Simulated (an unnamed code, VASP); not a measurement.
# HfGa2As2 in VASP and in the unnamed code

```
Hf Ga As
1.0
     4.65739    0.00000    0.00000
    -2.32869    4.03341    0.00000
     0.00000    0.00000    5.41031
Hf Ga As
1 2 2
Direct
  0.00000 0.00000 0.08994
  0.33333 0.66667 0.78853
  0.66667 0.33333 0.78853
  0.33333 0.66667 0.30731
  0.66667 0.33333 0.30731
```

Alike in both runs: functional PBE; k mesh 6 × 6 × 2; occupations gaussian, width 0.1 eV; no spin polarisation.

The unnamed code relaxed the structure, and its values are those at the end. VASP's run is a single point on that final structure, the one shown.

|  | VASP | unnamed code |
| --- | --- | --- |
| version | VASP 6.6.1 | unnamed code |
| potentials or method | VASP PAW PBE potentials, release 64 (Hf_pv, Ga_d, As) | scalar-relativistic, plane waves, PAW |
| plane-wave cutoff (eV) | 520 | 420 |
| valence electrons in the cell | 46 | 82 |

The unnamed code gave:

| Property | Result |
| --- | --- |
| gap on the k mesh at the Fermi level (eV) | none |
| pressure (GPa) | 0.1 |
| rms of the force components (eV/Å) | 0.000 |

Q: What did VASP give for the same quantities?

A: gap on the k mesh at the Fermi level (eV): none; pressure (GPa): 0.1; rms of the force components (eV/Å): 0.006.

A gap of «none» marks a metal or a gap that the smearing closes. The functional is the same, so the differences come from potentials, cutoffs and numerics. VASP's potentials hold 46 valence electrons a cell and the unnamed code's 82, so a difference there can come from the potentials and not from the codes.

The k mesh is coarse, so the values compare programs but aren't converged. Spin-orbit coupling is off throughout.

Run times:

- unnamed code: 93 s of wall time on 1 thread of an Intel Xeon 6975P-C (Granite Rapids), started by `dft run input.yaml --threads 1 --pin off --max-ram 2560MiB --backend cpu --events-out ev --progress --plain --runs-dir out`.

Each run was timed once on a shared host, so it is rough. The unnamed code's time covers its whole relaxation, of 19 steps. The unnamed code was a development build. These times show the scale of the cost.
